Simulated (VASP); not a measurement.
Write the native input for VASP 6.6.1 that does the following.

```
Task                   : single point
Functional             : PBEsol
Potentials or basis    : VASP PAW PBE potentials, release 64 (Zr_sv, S)
Cutoff                 : 520 eV
k mesh                 : 4 × 4 × 4
Occupations            : gaussian, width 0.1 eV
Spin                   : no spin polarisation
Dipole correction      : no
Further INCAR settings : ALGO = Normal; EDIFF = 1e-07; NBANDS = 16
```

The structure of ZrS lies in POSCAR:

```
ZrS
1.0
    0.0023080796      2.5902278765      2.5784757875
    2.5712696779      0.0047062676      2.5760775994
    2.6034255351      2.6199855458     -0.0274495897
Zr S
1 1
Direct
   -0.0346920541      0.0104428030     -0.0023085666
    0.5223744442      0.4693739948      0.4883330470
```

These files were run (other wordings do the same):

INCAR

```
SYSTEM = ZrS
ALGO     = Normal         ! electronic algorithm
EDIFF    = 1E-7           ! SCF threshold, eV
ENCUT    = 520            ! plane-wave cutoff, eV
GGA      = PS             ! functional
ISIF     = 2              ! what is computed and relaxed
ISMEAR   = 0              ! smearing method
LASPH    = .True.         ! aspherical terms in the spheres
LCHARG   = .False.        ! write CHGCAR
LREAL    = .False.        ! projectors in reciprocal space
LWAVE    = .False.        ! write WAVECAR
NBANDS   = 16             ! bands
NELM     = 80             ! most SCF steps
PREC     = Accurate       ! precision mode
SIGMA    = 0.1            ! smearing width, eV
```

KPOINTS

```
k-points
0
Gamma
  4 4 4
  0 0 0
```

Potentials or basis: VASP PAW PBE potentials, release 64 (Zr_sv, S).

The run is started by

```console
$ cat potpaw_PBE.64/Zr_sv/POTCAR potpaw_PBE.64/S/POTCAR > POTCAR
$ mpirun -np 1 vasp_std > vasp.out
```

Results of the run:

The pressure is 0.5 GPa. The largest force is 1.615 eV/Å. The band gap on the k mesh is zero (band 9 reaches 12.48 eV, above the bottom of band 10 at 9.87 eV).

Caveat: the k points lie up to 0.53 Å⁻¹ apart; the PAW data sets were made with another functional, which shifts forces and pressure a little.

It took 18 s on 1 thread of Intel Xeon 6975P-C (shared host), peak memory 0.16 GiB.
